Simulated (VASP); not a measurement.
Write the native input for VASP 6.6.1 that does the following.

```yaml
Task: single point
Functional: PBE
Potentials_or_basis: VASP PAW PBE potentials, release 64 (S, H, Cu)
Cutoff: 600 eV
k_mesh: 4 × 4 × 4
Occupations: gaussian, width 0.05 eV
Spin: no spin polarisation
Dipole_correction: no
Further_INCAR_settings: ALGO = Normal; EDIFF = 1e-06; NBANDS = 28
```

The structure of Cu3HS lies in POSCAR:

```
Cu3HS
1.0
    4.2400000000      0.0000000000      0.0000000000
    0.0000000000      4.2400000000      0.0000000000
    0.0000000000      0.0000000000      4.2400000000
S H Cu
1 1 3
Direct
    0.0000000000      0.0000000000      0.0000000000
    0.5000000000      0.5000000000      0.5000000000
    0.5000000000      0.5000000000      0.0000000000
    0.5000000000      0.0000000000      0.5000000000
    0.0000000000      0.5000000000      0.5000000000
```

One way to write it, as run:

INCAR

```
PREC = Accurate ; ENCUT = 600
EDIFF = 1E-6 ; ISMEAR = 0
SIGMA = 0.05 ; LREAL = False
LASPH = True ; NELM = 120
ALGO = Normal ; ISIF = 2
LWAVE = False ; LCHARG = False
GGA = PE ; NBANDS = 28
GGA_COMPAT = False
```

KPOINTS

```
regular mesh
0
Gamma
  4 4 4
```

Potentials or basis: VASP PAW PBE potentials, release 64 (S, H, Cu).

Run with:

```bash
$ cat potpaw_PBE.64/S/POTCAR potpaw_PBE.64/H/POTCAR potpaw_PBE.64/Cu/POTCAR > POTCAR
$ mpirun -np 1 vasp_std > vasp.out
```

It gave:

- Pressure: -16.5 GPa
- Band gap on the k mesh: 0.37 eV (least direct gap 0.60 eV)

Caveat: the cell stands under tension; semilocal functionals underestimate gaps, and a narrow one can read as zero.

It took 28 s on 1 thread of Intel Xeon 8481C, on a shared host, peak memory 0.2 GiB.
